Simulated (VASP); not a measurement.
# Be2S3 (Immm) in VASP: single point with PBE

Aim: the single point of Be2S3 with PBE.

Everything below comes from runs of VASP 6.6.1. Logs are shortened: lines on timing, memory, paths and dates and some standing lists are left out, and cuts for length are marked.

### 1 The cell of the first run

Symmetry: Immm, No. 71, orthorhombic system. The conventional cell has a = 4.470 Å, b = 6.424 Å, c = 6.677 Å, α = 90.00°, β = 90.00°, γ = 90.00°. Be (site symmetry m2m) has 4 S at 2.00 to 2.47 Å and 1 Be at 2.12 Å within 2.7 Å. S (site symmetry mm2) has 2 Be at 2.00 Å and 2 S at 2.81 Å within 2.9 Å. S (site symmetry mmm) has 4 Be at 2.47 Å and 4 S at 2.81 Å within 3.3 Å.

The cell was generated, and may not be a known phase.

### 2 Single point, PBE

Contents of INCAR:

```
SYSTEM = Be2S3
ALGO = Normal ; EDIFF = 1E-6
ENCUT = 600 ; GGA = PE
GGA_COMPAT = .False. ; ISIF = 2
ISMEAR = 0 ; LASPH = .True.
LCHARG = .False. ; LREAL = .False.
LWAVE = .False. ; NBANDS = 19
NELM = 120 ; PREC = Accurate
SIGMA = 0.2
```

Contents of KPOINTS:

```
k-points
0
Gamma
  5 5 5
  0 0 0
```

Contents of POSCAR:

```
Be2S3
1.0
   -2.2348225873      3.3387043211      3.2117759306
    2.2348225873     -3.3387043211      3.2117759306
    2.2348225873      3.3387043211     -3.2117759306
Be S
2 3
Direct
    0.8353366755      0.3353366755      0.5000000000
    0.1646633245      0.6646633245      0.5000000000
    0.2543070555      0.5000000000      0.7543070555
    0.7456929445      0.5000000000      0.2456929445
    0.0000000000      0.0000000000      0.0000000000
```

Potentials or basis: VASP PAW PBE potentials, release 64 (Be, S).

Run with:

```
$ cat potpaw_PBE.64/Be/POTCAR potpaw_PBE.64/S/POTCAR > POTCAR
$ mpirun -np 1 vasp_std > vasp.out
```

OUTCAR:

```text
SYSTEM = Be2S3
   EDIFF = 1E-6
   ENCUT = 600
   GGA = PE
   ISIF = 2
   ISMEAR = 0
   LASPH = .True.
   LREAL = .False.
   NELM = 120
   PREC = Accurate

 ion  position               nearest neighbor table
   1  0.835  0.335  0.500-   3 2.00   4 2.00   2 2.12   5 2.47   5 2.47
   2  0.165  0.665  0.500-   3 2.00   4 2.00   1 2.12   5 2.47   5 2.47
   3  0.254  0.500  0.754-   1 2.00   2 2.00
   4  0.746  0.500  0.246-   1 2.00   2 2.00
   5  0.000  0.000  0.000-   2 2.47   1 2.47   2 2.47   1 2.47

  LATTYP: Found a body centered orthorhombic cell.
 ALAT       =     4.4696451746
 B/A-ratio  =     1.4371502905
 C/A-ratio  =     1.4939460251

  Lattice vectors:

 A1 = (   2.2348225873,  -3.3387043211,  -3.2117759306)
 A2 = (  -2.2348225873,  -3.3387043211,   3.2117759306)
 A3 = (  -2.2348225873,   3.3387043211,  -3.2117759306)

Analysis of symmetry for initial positions (statically):
=====================================================================
 Subroutine PRICEL returns:
 Original cell was already a primitive cell.

 Routine SETGRP: Setting up the symmetry group for a
 body centered orthorhombic supercell.

 Subroutine GETGRP returns: Found  8 space group operations
 (whereof  8 operations were pure point group operations)
 out of a pool of  8 trial point group operations.

The static configuration has the point symmetry D_2h.

Analysis of symmetry for dynamics (positions and initial velocities):
=====================================================================
 Subroutine PRICEL returns:
 Original cell was already a primitive cell.

 Routine SETGRP: Setting up the symmetry group for a
 body centered orthorhombic supercell.

 Subroutine GETGRP returns: Found  8 space group operations
 (whereof  8 operations were pure point group operations)
 out of a pool of  8 trial point group operations.

The dynamic configuration has the point symmetry D_2h.

 Subroutine INISYM returns: Found  8 space group operations
 (whereof  8 operations are pure point group operations),
 and found     1 'primitive' translations

----------------------------------------------------------------------------------------

                                     Primitive cell

  volume of cell :      95.8575

  direct lattice vectors                    reciprocal lattice vectors
    -2.234822587  3.338704321  3.211775931     0.000000000  0.149758694  0.155677112
     2.234822587 -3.338704321  3.211775931     0.223731406  0.000000000  0.155677112
     2.234822587  3.338704321 -3.211775931     0.223731406  0.149758694  0.000000000

  length of vectors
     5.143625489  5.143625489  5.143625489     0.216016272  0.272563947  0.269227429

  position of ions in fractional coordinates (direct lattice)
     0.835336676  0.335336676  0.500000000
     0.164663324  0.664663324  0.500000000
     0.254307055  0.500000000  0.754307055
     0.745692945  0.500000000  0.245692944
     0.000000000  0.000000000  0.000000000

  ion indices of the primitive-cell ions
   primitive index   ion index
                 1           1
                 2           2
                 3           3
                 4           4
                 5           5

----------------------------------------------------------------------------------------

 KPOINTS: k-points

Automatic generation of k-mesh.
 Grid dimensions read from file:
 generate k-points for:    5    5    5

 Generating k-lattice:

  Cartesian coordinates                     Fractional coordinates (reciprocal lattice)
     0.000000000  0.029951739  0.031135422     0.200000000  0.000000000 -0.000000000
     0.044746281  0.000000000  0.031135422     0.000000000  0.200000000  0.000000000
     0.044746281  0.029951739  0.000000000    -0.000000000  0.000000000  0.200000000

  Length of vectors
     0.043203254  0.054512789  0.053845486

  Shift w.r.t. Gamma in fractional coordinates (k-lattice)
     0.000000000  0.000000000  0.000000000

 Subroutine IBZKPT returns following result:
 ===========================================

 Found     27 irreducible k-points:

 Following reciprocal coordinates:
            Coordinates               Weight
  0.000000  0.000000  0.000000      1.000000
  0.200000 -0.000000  0.000000      4.000000
  0.400000 -0.000000  0.000000      4.000000
  0.000000  0.200000 -0.000000      4.000000
  0.200000  0.200000  0.000000      8.000000
  0.400000  0.200000  0.000000      8.000000
[... 16 lines left out ...]
 -0.400000 -0.200000  0.200000      4.000000
 -0.200000 -0.200000  0.200000      2.000000
 [... further k-points ...]
   k-points           NKPTS =     27   k-points in BZ     NKDIM =     27   number of bands    NBANDS=     19
   number of dos      NEDOS =    301   number of ions     NIONS =      5
   total plane-waves  NPLWV =  74088
   dimension x,y,z NGX =    42 NGY =   42 NGZ =   42
   dimension x,y,z NGXF=    84 NGYF=   84 NGZF=   84
   ions per type =               2   3
   NGX,Y,Z   is equivalent  to a cutoff of  13.57, 13.57, 13.57 a.u.
   NGXF,Y,Z  is equivalent  to a cutoff of  27.15, 27.15, 27.15 a.u.
 SYSTEM =  Be2S3
   PREC   = accura    normal or accurate (medium, high low for compatibility)
   ISTART =      0    job   : 0-new  1-cont  2-samecut
   ICHARG =      2    charge: 1-file 2-atom 10-const
   ISPIN  =      1    spin polarized calculation?
   LNONCOLLINEAR =      F non collinear calculations
   LSORBIT =      F    spin-orbit coupling
   LASPH  =      T    aspherical Exc in radial PAW
   ENCUT  =  600.0 eV  44.10 Ry    6.64 a.u.  10.27 10.27 10.27*2*pi/ulx,y,z
   NELM   =    120;   NELMIN=  2; NELMDL= -5     # of ELM steps
   EDIFF  = 0.1E-05   stopping-criterion for ELM
   LREAL  =      F    real-space projection
   EDIFFG = 0.1E-04   stopping-criterion for IOM
   NSW    =      0    number of steps for IOM
   IBRION =     -1    ionic relax: 0-MD 1-quasi-New 2-CG
   NFREE  =      0    steps in history (QN), initial steepest desc. (CG)
   ISIF   =      2    stress and relaxation
   ISYM   =      2    0-nonsym 1-usesym 2-fastsym
   POTIM  = 0.5000    time-step for ionic-motion
   TEBEG  =    0.0;   TEEND  =   0.0 temperature during run
   PSTRESS=    0.0 pullay stress
   NELECT =      22.0000    total number of electrons
   NUPDOWN=      -1.0000    fix difference up-down
   EMIN   =  10.00;   EMAX   =-10.00  energy-range for DOS
   EFERMI =   0.00;   METHOD = LEGACY
   ISMEAR =     0;   SIGMA  =   0.20  broadening in eV -4-tet -1-fermi 0-gaus
   EFERMI_NEDOS =   21; number of points for ismear=-14 and -15
   IALGO  =     38    algorithm
   IMIX   =      4    mixing-type and parameters
     AMIX     =   0.40;   BMIX     =  1.00
     AMIX_MAG =   1.60;   BMIX_MAG =  1.00
  volume/ion in A,a.u.               =      19.17       129.38
  Fermi-wavevector in a.u.,A,eV,Ry     =   1.002321  1.894113 13.669067  1.004648
  Thomas-Fermi vector in A             =   2.134801
   LORBIT       =      0    0 simple, 1 ext, 2 COOP (PROOUT), +10 PAW based schemes
   GGA     = PE    functional components
   LHFCALC =     F    Hartree Fock is set to
   AEXX    =    0.0000 exact exchange contribution
   IVDW    =     0    specifies the selected vdW correction
   LEPSILON=     F    determine dielectric tensor
   LRPA    =     F    only Hartree local field effects (RPA)
 non-spin polarized calculation
 Gauss-broadening in eV      SIGMA  =   0.20
  energy-cutoff  :      600.00
  volume of cell :       95.86
 maximum number of plane-waves:      3212
 NGX is ok and might be reduce to    42

 number of electron      21.9999999 magnetization

 Free energy of the ion-electron system (eV)
  ---------------------------------------------------
  ext. energy  EPLUGINS =         0.00000000
  ---------------------------------------------------
  free energy    TOTEN  =       -18.49494192 eV

  energy without entropy =      -18.43219106  energy(sigma->0) =      -18.46356649

 E-fermi :   3.3768     XC(G=0):  -8.7956

 val. band max:        3.3708153087   @ k =   0.0000   0.0000   0.0000
 cond. band min:       3.4239162843   @ k =   0.2000   0.2000   0.0000
 fundamental gap:      0.0531009756
 Fermi energy:         3.3768030762

 k-point     1 :       0.0000    0.0000    0.0000
  band No.  band energies     occupation
      1     -11.3542      2.00000
      2      -9.0661      2.00000
      3      -7.4465      2.00000
      4      -2.0647      2.00000
      5      -2.0351      2.00000
      6      -0.7326      2.00000
[... 11 lines left out ...]
     18      10.9059      0.00000
     19      11.3761      0.00000

 k-point     2 :       0.2000   -0.0000    0.0000
  band No.  band energies     occupation
      1     -11.2613      2.00000
      2      -9.2179      2.00000
      3      -7.4557      2.00000
      4      -2.1424      2.00000
      5      -1.8962      2.00000
      6      -0.9132      2.00000
[... 11 lines left out ...]
     18      10.5693      0.00000
     19      11.3443      0.00000

 k-point     3 :       0.4000   -0.0000    0.0000
  band No.  band energies     occupation
      1     -11.0773      2.00000
      2      -9.4957      2.00000
      3      -7.4699      2.00000
      4      -2.2572      2.00000
      5      -1.5294      2.00000
      6      -1.0281      2.00000
[... 11 lines left out ...]
     18      10.2692      0.00000
     19      10.5581      0.00000

 k-point     4 :       0.0000    0.2000   -0.0000
  band No.  band energies     occupation
      1     -11.1055      2.00000
      2      -9.1055      2.00000
      3      -7.9515      2.00000
      4      -2.9867      2.00000
      5      -0.6561      2.00000
      6      -0.4024      2.00000
[... 11 lines left out ...]
     18      10.5137      0.00000
     19      11.5322      0.00000

 k-point     5 :       0.2000    0.2000    0.0000
  band No.  band energies     occupation
      1     -10.9544      2.00000
      2      -9.2933      2.00000
      3      -8.0292      2.00000
      4      -2.8810      2.00000
      5      -0.9032      2.00000
      6      -0.5961      2.00000
[... 11 lines left out ...]
     18      10.2437      0.00000
     19      10.6742      0.00000

 k-point     6 :       0.4000    0.2000    0.0000
  band No.  band energies     occupation
      1     -10.8170      2.00000
      2      -9.5024      2.00000
      3      -8.0312      2.00000
      4      -2.5088      2.00000
      5      -1.3097      2.00000
      6      -0.7125      2.00000
[... 11 lines left out ...]
     18      10.4085      0.00000
     19      11.0424      0.00000

 k-point     7 :      -0.4000    0.2000   -0.0000
  band No.  band energies     occupation
      1     -10.9263      2.00000
      2      -9.3960      2.00000
      3      -7.9614      2.00000
      4      -2.4185      2.00000
      5      -1.3026      2.00000
      6      -0.6330      2.00000
[... 11 lines left out ...]
     18      10.3948      0.00000
     19      10.8937      0.00000

 k-point     8 :      -0.2000    0.2000   -0.0000
  band No.  band energies     occupation
      1     -11.0930      2.00000
      2      -9.1672      2.00000
      3      -7.9076      2.00000
      4      -2.7549      2.00000
      5      -0.8809      2.00000
      6      -0.3824      2.00000
[... 256 lines left out ...]
 k-point    20 :      -0.2000   -0.4000    0.2000
  band No.  band energies     occupation
      1     -10.8457      2.00000
      2      -9.3087      2.00000
      3      -8.1959      2.00000
      4      -3.1286      2.00000
      5      -1.2207      2.00000
      6      -0.5726      2.00000
[... 11 lines left out ...]
     18       9.8543      0.00000
     19      10.3593      0.00000

 k-point    21 :       0.2000   -0.2000    0.2000
  band No.  band energies     occupation
      1     -11.1582      2.00000
      2      -9.3916      2.00000
      3      -7.4282      2.00000
      4      -2.2232      2.00000
      5      -1.5481      2.00000
      6      -1.1851      2.00000
[... 11 lines left out ...]
     18      10.3172      0.00000
     19      10.9769      0.00000

 k-point    22 :       0.4000   -0.2000    0.2000
  band No.  band energies     occupation
      1     -10.9986      2.00000
      2      -9.5503      2.00000
      3      -7.5382      2.00000
      4      -2.3544      2.00000
      5      -1.8822      2.00000
      6      -1.1837      2.00000
[... 11 lines left out ...]
     18      10.4878      0.00000
     19      10.5156      0.00000

 k-point    23 :      -0.4000   -0.2000    0.2000
  band No.  band energies     occupation
      1     -11.0307      2.00000
      2      -9.4408      2.00000
      3      -7.6414      2.00000
      4      -2.3614      2.00000
      5      -2.2099      2.00000
      6      -1.0155      2.00000
[... 11 lines left out ...]
     18      10.1866      0.00000
     19      10.8993      0.00000

 k-point    24 :      -0.2000   -0.2000    0.2000
  band No.  band energies     occupation
      1     -11.1954      2.00000
      2      -9.2254      2.00000
      3      -7.5988      2.00000
      4      -2.2731      2.00000
      5      -2.2369      2.00000
      6      -0.4094      2.00000
[... 11 lines left out ...]
     18      10.7275      0.00000
     19      11.1072      0.00000

 [... further k-points ...]

------------------------ aborting loop because EDIFF is reached ----------------------------------------

  FORCE on cell =-STRESS in cart. coord.  units (eV):
  Direction    XX          YY          ZZ          XY          YZ          ZX
  --------------------------------------------------------------------------------------
  -------------------------------------------------------------------------------------
  Total        0.0938283      0.2295293      0.0573438      0.0000000      0.0000000      0.0000000
  in kB        1.5682603      3.8363876      0.9584534      0.0000000      0.0000000      0.0000000
  external PRESSURE =       2.1210338 kB  Pullay stress =       0.0000000 kB

 VOLUME and BASIS-vectors are now :
 -----------------------------------------------------------------------------
  energy-cutoff  :      600.00
  volume of cell :       95.86
      direct lattice vectors                 reciprocal lattice vectors
    -2.234822587  3.338704321  3.211775931     0.000000000  0.149758694  0.155677112
     2.234822587 -3.338704321  3.211775931     0.223731406  0.000000000  0.155677112
     2.234822587  3.338704321 -3.211775931     0.223731406  0.149758694  0.000000000

 POSITION                                       TOTAL-FORCE (eV/Angst)
 -----------------------------------------------------------------------------------
      0.00000      3.33870      2.15405        -0.000000      0.000000     -0.010085
      2.23482      0.00000      1.05772         0.000000      0.000000      0.010085
      2.23482      1.69811      0.00000        -0.000000      0.020045     -0.000000
      0.00000      1.64059      3.21178         0.000000     -0.020045     -0.000000
      0.00000      0.00000      0.00000        -0.000000      0.000000      0.000000
 -----------------------------------------------------------------------------------
    total drift:                                0.000000      0.000000     -0.000000

  FREE ENERGIE OF THE ION-ELECTRON SYSTEM (eV)
  ---------------------------------------------------
  free  energy   TOTEN  =       -18.4949419196 eV

  energy  without entropy=      -18.4321910605  energy(sigma->0) =      -18.46356649
```

Run time: 1.9 min. Hardware: 1 thread of Intel Xeon (Emerald Rapids), shared host; peak memory 0.26 GiB.

What came out:

```
Free energy            : -18.4949 eV
Pressure               : 0.2 GPa
Largest force          : 0.020 eV/Å
Band gap on the k mesh : zero (bands 11 and 12 overlap by 0.22 eV)
```

Forces in eV/Å, atoms in the order of the input:
```
Be   0.000  0.000 -0.010
Be   0.000  0.000  0.010
S    0.000  0.020  0.000
S    0.000 -0.020  0.000
S    0.000  0.000  0.000
```

Levels at points of the mesh, in eV from the Fermi level:
| k point | band 7 | band 8 | band 9 | band 10 | band 11 | band 12 | band 13 | band 14 | band 15 | band 16 |
| --- | --- | --- | --- | --- | --- | --- | --- | --- | --- | --- |
| (0.00, 0.00, 0.00) | -3.21 | -2.91 | -2.38 | -1.91 | -1.21 | -0.01 | 1.03 | 2.37 | 2.92 | 4.18 |

Caveat: semilocal functionals underestimate gaps, and a narrow one can read as zero.

The gap in the log of VASP goes by the Fermi energy; the results here count the filled bands.